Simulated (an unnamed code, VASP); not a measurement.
## One calculation of YAl7N8, two programs

```
Y Al N
1.0
     3.16612   -0.02237    5.04416
     3.16612    0.02237   -5.04416
    -3.16612    5.52043   -0.02438
Y Al N
1 7 8
Cartesian
  0.0000 1.8965 -0.0176
  -1.5505 4.6151 -0.0351
  3.1661 1.8063 -0.0335
  1.5505 4.6151 -0.0351
  1.5972 0.8905 -2.5052
  1.5689 0.8681 2.5389
  0.0000 3.7269 -2.6187
  0.0000 3.6810 2.5815
  3.1661 1.8656 -2.8920
  3.1661 1.8188 1.9510
  1.6145 4.5997 -3.1704
  1.5516 4.5773 1.8738
  1.7110 0.8220 -0.6426
  0.0000 3.8895 -0.7598
  4.6213 0.8220 -0.6426
  3.1661 3.6902 -0.5491
```

Alike in both runs: functional LDA; k mesh 6 × 6 × 6; occupations gaussian, width 0.02 eV; no spin polarisation.

The unnamed code relaxed the structure, and its values are those at the end. VASP's run is a single point on that final structure, the one shown.

```csv
,VASP,unnamed code
version,VASP 6.6.1,unnamed code
potentials or method,"VASP PAW LDA potentials, release 64 (Y_sv, Al, N)","scalar-relativistic, plane waves, PAW"
plane-wave cutoff (eV),600,420
valence electrons in the cell,72,72
```

```tsv
	VASP	unnamed code	unnamed code less VASP
gap on the k mesh at the Fermi level (eV)	3.36	3.36	-0.003
least direct gap on the mesh (eV)	3.54	3.53	-0.005
pressure (GPa)	0.4	0.0	-0.40
rms of the force components (eV/Å)	0.012	0.001	-0.0110
```

The unnamed code warns that its potentials were made for another functional, while VASP's fit it. LDA's correlation is that of Perdew and Zunger in VASP and of Perdew and Wang (1992) in the unnamed code.

Time and hardware:

- unnamed code: 24 s of wall time on 8 threads of an Intel Xeon 6975P-C (Granite Rapids), started by `dft run input.yaml --threads 8 --pin off --max-ram 24576MiB --backend cpu --events-out ev --progress --plain --runs-dir out`.

Each run was timed once on a shared host, so it is rough. The unnamed code's time covers its whole relaxation, of 6 steps. The unnamed code was a development build. These times show the scale of the cost.
